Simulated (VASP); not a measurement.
# EuAl4Si2Rh (P4/mmm) in VASP: single point with PBEsol

Aim: the single point of EuAl4Si2Rh with PBEsol.

All numbers are computed with VASP 6.6.1; they aren't measurements. Logs are shortened: lines on timing, memory, paths and dates and some standing lists are left out, and cuts for length are marked.

## Step 1: The cell of the first run

The structure is tetragonal, space group P4/mmm (No. 123). Conventional cell: a = 4.190 Å, b = 4.190 Å, c = 8.317 Å, α = 90.00°, β = 90.00°, γ = 90.00°. Eu (site symmetry 4/mmm) has 8 Si at 3.19 Å and 8 Al at 3.47 Å and 2 Rh at 4.16 Å and 4 Eu at 4.19 Å within 4.2 Å. Al (site symmetry 2mm) has 2 Rh at 2.52 Å and 2 Si at 2.62 Å and 5 Al at 2.79 to 2.96 Å within 3.3 Å. Si (site symmetry 4mm) has 1 Si at 2.37 Å and 4 Al at 2.62 Å and 4 Eu at 3.19 Å within 3.2 Å. Within 3.3 Å of Rh (site symmetry 4/mmm) lie 8 Al at 2.52 Å.

## Step 2: Single point, PBEsol, collinear spin, ferromagnetic start

Input file INCAR:

```
SYSTEM = EuAl4Si2Rh
ALGO     = Normal         ! electronic algorithm
EDIFF    = 1E-6           ! SCF threshold, eV
ENCUT    = 600            ! plane-wave cutoff, eV
GGA      = PS             ! functional
GGA_COMPAT= .False.      
ISIF     = 2              ! what is computed and relaxed
ISMEAR   = 0              ! smearing method
ISPIN    = 2              ! spin polarisation
LASPH    = .True.         ! aspherical terms in the spheres
LCHARG   = .False.        ! write CHGCAR
LMAXMIX  = 6              ! l up to which the mixer works
LORBIT   = 11             ! projections on sites
LREAL    = .False.        ! projectors in reciprocal space
LWAVE    = .False.        ! write WAVECAR
MAGMOM   = 7 0 0 0 0 0 0 0 ! initial moments
NBANDS   = 40             ! bands
NELM     = 200            ! most SCF steps
PREC     = Accurate       ! precision mode
SIGMA    = 0.1            ! smearing width, eV
```

Input file KPOINTS:

```
k-points
0
Gamma
  4 4 2
  0 0 0
```

Input file POSCAR:

```
EuAl4Si2Rh
1.0
    4.1898741300      0.0000000000      0.0000000000
    0.0000000000      4.1898741300      0.0000000000
    0.0000000000      0.0000000000      8.3165389400
Eu Al Si Rh
1 4 2 1
Direct
    0.0000000000      0.0000000000      0.5000000000
    0.0000000000      0.5000000000      0.1680000000
    0.5000000000      0.0000000000      0.1680000000
    0.0000000000      0.5000000000      0.8320000000
    0.5000000000      0.0000000000      0.8320000000
    0.5000000000      0.5000000000      0.3574000000
    0.5000000000      0.5000000000      0.6426000000
    0.0000000000      0.0000000000      0.0000000000
```

Potentials or basis: VASP PAW PBE potentials, release 64 (Eu, Al, Si, Rh_pv).

Run with:

```sh
$ cat potpaw_PBE.64/Eu/POTCAR potpaw_PBE.64/Al/POTCAR potpaw_PBE.64/Si/POTCAR potpaw_PBE.64/Rh_pv/POTCAR > POTCAR
$ mpirun -np 1 vasp_std > vasp.out
```

OUTCAR:

```text
SYSTEM = EuAl4Si2Rh
   EDIFF = 1E-6
   ENCUT = 600
   GGA = PS
   ISIF = 2
   ISMEAR = 0
   ISPIN = 2
   LASPH = .True.
   LORBIT = 11
   LREAL = .False.
   NELM = 200
   PREC = Accurate

 ion  position               nearest neighbor table
   1  0.000  0.000  0.500-   6 3.19   7 3.19   6 3.19   7 3.19   6 3.19   7 3.19   6 3.19   7 3.19

   2  0.000  0.500  0.168-   8 2.52   8 2.52   6 2.62   6 2.62   4 2.79   3 2.96   3 2.96   3 2.96
                             3 2.96
   3  0.500  0.000  0.168-   8 2.52   8 2.52   6 2.62   6 2.62   5 2.79   2 2.96   2 2.96   2 2.96
                             2 2.96
   4  0.000  0.500  0.832-   8 2.52   8 2.52   7 2.62   7 2.62   2 2.79   5 2.96   5 2.96   5 2.96
                             5 2.96
   5  0.500  0.000  0.832-   8 2.52   8 2.52   7 2.62   7 2.62   3 2.79   4 2.96   4 2.96   4 2.96
                             4 2.96
   6  0.500  0.500  0.357-   7 2.37   3 2.62   2 2.62   3 2.62   2 2.62   1 3.19   1 3.19   1 3.19
                             1 3.19
   7  0.500  0.500  0.643-   6 2.37   5 2.62   4 2.62   5 2.62   4 2.62   1 3.19   1 3.19   1 3.19
                             1 3.19
   8  0.000  0.000  0.000-   2 2.52   3 2.52   4 2.52   5 2.52   2 2.52   4 2.52   3 2.52   5 2.52

  LATTYP: Found a simple tetragonal cell.
 ALAT       =     4.1898741300
 C/A-ratio  =     1.9849137902

  Lattice vectors:

 A1 = (   4.1898741300,   0.0000000000,   0.0000000000)
 A2 = (   0.0000000000,   4.1898741300,   0.0000000000)
 A3 = (   0.0000000000,   0.0000000000,   8.3165389400)

Analysis of symmetry for initial positions (statically):
=====================================================================
 Subroutine PRICEL returns:
 Original cell was already a primitive cell.

 Routine SETGRP: Setting up the symmetry group for a
 simple tetragonal supercell.

 Subroutine GETGRP returns: Found 16 space group operations
 (whereof 16 operations were pure point group operations)
 out of a pool of 16 trial point group operations.

The static configuration has the point symmetry D_4h.

Analysis of symmetry for dynamics (positions and initial velocities):
=====================================================================
 Subroutine PRICEL returns:
 Original cell was already a primitive cell.

 Routine SETGRP: Setting up the symmetry group for a
 simple tetragonal supercell.

 Subroutine GETGRP returns: Found 16 space group operations
[... 160 lines left out ...]
  ---------------------------------------------------
  free energy    TOTEN  =       -52.59180576 eV

  energy without entropy =      -52.58194614  energy(sigma->0) =      -52.58687595

 E-fermi :   7.0820     XC(G=0): -10.5951

 val. band max:        7.0133427199   @ k =   0.5000   0.0000   0.0000
 cond. band min:       7.0901062701   @ k =   0.0000   0.0000   0.0000
 fundamental gap:      0.0767635502
 Fermi energy:         7.0819611668

 spin component 1

 k-point     1 :       0.0000    0.0000    0.0000
  band No.  band energies     occupation
      1     -39.2819      1.00000
      2     -39.2819      1.00000
      3     -39.2589      1.00000
      4     -34.2765      1.00000
      5     -13.0813      1.00000
      6     -13.0025      1.00000
[... 481 lines left out ...]
     37      11.4456      0.00000
     38      11.4456      0.00000
 Fermi energy:         7.0819611668

 spin component 2

 k-point     1 :       0.0000    0.0000    0.0000
  band No.  band energies     occupation
      1     -39.2831      1.00000
      2     -39.2831      1.00000
      3     -39.2591      1.00000
      4     -31.2602      1.00000
      5     -10.9124      1.00000
      6     -10.8095      1.00000
[... 481 lines left out ...]
     37      11.9681      0.00000
     38      11.9681      0.00000
 [bands above 38 left out]

------------------------ aborting loop because EDIFF is reached ----------------------------------------

  FORCE on cell =-STRESS in cart. coord.  units (eV):
  Direction    XX          YY          ZZ          XY          YZ          ZX
  --------------------------------------------------------------------------------------
  -------------------------------------------------------------------------------------
  Total       -2.8377388     -2.8377388     -3.5367565      0.0000000      0.0000000      0.0000000
  in kB      -31.1414209    -31.1414209    -38.8124599      0.0000000      0.0000000      0.0000000
  external PRESSURE =     -33.6984339 kB  Pullay stress =       0.0000000 kB

 VOLUME and BASIS-vectors are now :
 -----------------------------------------------------------------------------
  energy-cutoff  :      600.00
  volume of cell :      146.00
      direct lattice vectors                 reciprocal lattice vectors
     4.189874130  0.000000000  0.000000000     0.238670654  0.000000000  0.000000000
     0.000000000  4.189874130  0.000000000     0.000000000  0.238670654  0.000000000
     0.000000000  0.000000000  8.316538940     0.000000000  0.000000000  0.120242328

 POSITION                                       TOTAL-FORCE (eV/Angst)
 -----------------------------------------------------------------------------------
      0.00000      0.00000      4.15827         0.000000     -0.000000     -0.000000
      0.00000      2.09494      1.39718         0.000000     -0.000000     -0.087597
      2.09494      0.00000      1.39718        -0.000000     -0.000000     -0.087597
      0.00000      2.09494      6.91936         0.000000      0.000000      0.087597
      2.09494      0.00000      6.91936         0.000000     -0.000000      0.087597
      2.09494      2.09494      2.97233        -0.000000     -0.000000     -0.028989
      2.09494      2.09494      5.34421         0.000000     -0.000000      0.028989
      0.00000      0.00000      0.00000         0.000000     -0.000000     -0.000000
 -----------------------------------------------------------------------------------
    total drift:                                0.000000     -0.000000      0.000000

  FREE ENERGIE OF THE ION-ELECTRON SYSTEM (eV)
  ---------------------------------------------------
  free  energy   TOTEN  =       -52.5918057598 eV

  energy  without entropy=      -52.5819461410  energy(sigma->0) =      -52.58687595

 total charge

# of ion       s       p       d       f       tot
--------------------------------------------------
    1        2.024   5.697   0.423   6.573  14.717
    2        0.403   0.362   0.000   0.000   0.765
    3        0.403   0.362   0.000   0.000   0.765
    4        0.403   0.362   0.000   0.000   0.765
    5        0.403   0.362   0.000   0.000   0.765
    6        0.761   0.919   0.000   0.000   1.680
    7        0.761   0.919   0.000   0.000   1.680
    8        0.439   6.335   7.343   0.000  14.118
--------------------------------------------------
tot          5.596  15.318   7.767   6.573  35.254

 magnetization (x)

# of ion       s       p       d       f       tot
--------------------------------------------------
    1       -0.010  -0.096   0.091   6.533   6.518
    2       -0.001   0.001   0.000   0.000   0.000
    3       -0.001   0.001   0.000   0.000   0.000
    4       -0.001   0.001   0.000   0.000   0.000
    5       -0.001   0.001   0.000   0.000   0.000
    6       -0.003  -0.011   0.000   0.000  -0.014
    7       -0.003  -0.011   0.000   0.000  -0.014
    8       -0.002  -0.001  -0.001   0.000  -0.005
--------------------------------------------------
tot         -0.022  -0.115   0.089   6.533   6.486
```

OSZICAR:

```text
N       E                     dE             d eps       ncg     rms          rms(c)
DAV:   1     0.328258223572E+03    0.32826E+03   -0.23542E+04  3048   0.413E+03
DAV:   2    -0.852055574067E+01   -0.33678E+03   -0.30792E+03  3040   0.574E+02
[... 14 lines left out ...]
DAV:  17    -0.525918974439E+02    0.62208E-03   -0.10757E-03  3416   0.511E-01    0.198E-01
DAV:  18    -0.525918690156E+02    0.28428E-04   -0.18173E-04  3688   0.961E-02    0.156E-01
DAV:  19    -0.525918300596E+02    0.38956E-04   -0.29854E-05  3392   0.870E-02    0.111E-01
DAV:  20    -0.525917995182E+02    0.30541E-04   -0.13960E-04  3096   0.222E-01    0.349E-02
DAV:  21    -0.525918056689E+02   -0.61507E-05   -0.32235E-05  3504   0.377E-02    0.426E-02
DAV:  22    -0.525918057598E+02   -0.90919E-07   -0.46191E-06  2272   0.837E-03
   1 F= -.52591806E+02 E0= -.52586876E+02  d E =-.985962E-02  mag=     6.9301
```

stdout:

```text
POSCAR found type information on POSCAR EuAlSiRh
 POSCAR found :  4 types and       8 ions
 scaLAPACK will be used
 -----------------------------------------------------------------------------
|                                                                             |
|                                                                             |
|     You enforced a specific xc type in the INCAR file but a different       |
|     I HOPE YOU KNOW WHAT YOU ARE DOING!                                     |
|                                                                             |
 -----------------------------------------------------------------------------

 LDA part: xc-table for (Slater+PW92), standard interpolation
 POSCAR, INCAR and KPOINTS ok, starting setup
 FFT: planning ... GRIDC
 FFT: planning ... GRID_SOFT
 FFT: planning ... GRID
 WAVECAR not read
 entering main loop
```

It took 6.5 min on 1 thread of Intel Xeon 8481C, shared host; peak memory 0.46 GiB.

Results:

* Free energy: -52.5918 eV
* Pressure: -3.4 GPa
* Largest force: 0.088 eV/Å
* Net moment: 6.93 μB per cell
* Site moments: Eu +6.52; Al +0.00; Si -0.01; Rh -0.01 μB
* Valence electrons inside the program's atomic spheres: Eu 14.72; Al 0.77; Si 1.68; Rh 14.12

Forces on the atoms (eV/Å):
```
Eu   0.000  0.000  0.000
Al   0.000  0.000 -0.088
Al   0.000  0.000 -0.088
Al   0.000  0.000  0.088
Al   0.000  0.000  0.088
Si   0.000  0.000 -0.029
Si   0.000  0.000  0.029
Rh   0.000  0.000  0.000
```

Stress tensor (GPa, compression positive):
```
-3.11  0.00  0.00
 0.00 -3.11  0.00
 0.00  0.00 -3.88
```

Caveat: the k points lie up to 0.38 Å⁻¹ apart; the PAW data sets were made with another functional, which shifts forces and pressure a little; spin-orbit coupling is left out, which moves the levels of the heavy elements; semilocal functionals describe open f shells poorly, which spoils levels, moments and volumes.
